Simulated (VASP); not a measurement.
Wanted: the native input for a VASP 6.6.1 run.

| Property | Result |
| --- | --- |
| Task | relaxation of cell and atoms |
| Functional | r2SCAN |
| Potentials or basis | VASP PAW PBE potentials, release 64 (Al, Ga_d) |
| Cutoff | 550 eV |
| k mesh | 6 × 6 × 6 |
| Occupations | fermi-dirac, width 0.1 eV |
| Spin | no spin polarisation |
| Dipole correction | no |
| Further INCAR settings | ALGO = Normal; EDIFF = 1e-07; IBRION = 2; EDIFFG = -0.01; NSW = 60; ISIF = 3 |

AlGa:

```
Al Ga
1.0
     0.00000    2.73530    2.73530
     2.73530    0.00000    2.73530
     2.73530    2.73530    0.00000
Al Ga
1 1
Direct
  0.00000 0.00000 0.00000
  0.25000 0.25000 0.25000
```

The input as run:

POSCAR

```
AlGa
1.0
    0.0000000000      2.7352960000      2.7352960000
    2.7352960000      0.0000000000      2.7352960000
    2.7352960000      2.7352960000      0.0000000000
Al Ga
1 1
Direct
    0.0000000000      0.0000000000      0.0000000000
    0.2500000000      0.2500000000      0.2500000000
```

INCAR.step1

```
SYSTEM = AlGa
ALGO = Normal
EDIFF = 1E-5
EDIFFG = -0.005
ENCUT = 550
GGA = PE
GGA_COMPAT = .FALSE.
IBRION = 2
ISIF = 3
ISMEAR = -1
LASPH = .TRUE.
LCHARG = .FALSE.
LREAL = .FALSE.
LWAVE = .TRUE.
NELM = 120
NELMIN = 4
NSW = 100
PREC = Accurate
SIGMA = 0.1
```

INCAR.step2

```
SYSTEM = AlGa
ALGO = Normal
EDIFF = 1E-7
EDIFFG = -0.01
ENCUT = 550
GGA_COMPAT = .FALSE.
IBRION = 2
ISIF = 3
ISMEAR = -1
ISTART = 1
LASPH = .TRUE.
LCHARG = .FALSE.
LMIXTAU = .TRUE.
LREAL = .FALSE.
LWAVE = .FALSE.
METAGGA = R2SCAN
NELM = 120
NELMIN = 4
NSW = 60
PREC = Accurate
SIGMA = 0.1
```

KPOINTS

```
k-points
0
G
  6 6 6
  0 0 0
```

Potentials or basis: VASP PAW PBE potentials, release 64 (Al, Ga_d).

Run with:

```sh
$ cat potpaw_PBE.64/Al/POTCAR potpaw_PBE.64/Ga_d/POTCAR > POTCAR
$ cp INCAR.step1 INCAR
$ mpirun -np 1 vasp_std > vasp.out
$ cp INCAR.step2 INCAR
$ mpirun -np 1 vasp_std > vasp.out
```

It gave:

- Relaxed volume: 25.10 Å³/atom
- Relaxed cell: a = 4.141 Å, b = 4.141 Å, c = 4.141 Å, α = 60.00°, β = 60.00°, γ = 60.00°
- Space group after relaxing (to 0.1 Å): F-43m (No. 216)
- Energy gained by relaxing: 166.1 meV/atom
- Ionic steps: 4
- Pressure after relaxing: -0.1 GPa
- Band gap on the k mesh: zero (bands 8 and 9 overlap by 3.87 eV)

Caveat: the volume moved by over 15 % at a fixed basis, so the end points are rough; the PAW data sets were made with another functional, which shifts forces and pressure a little.

Wall time 4.3 min on 1 thread of Intel Xeon 8481C (shared host), peak memory 0.18 GiB.
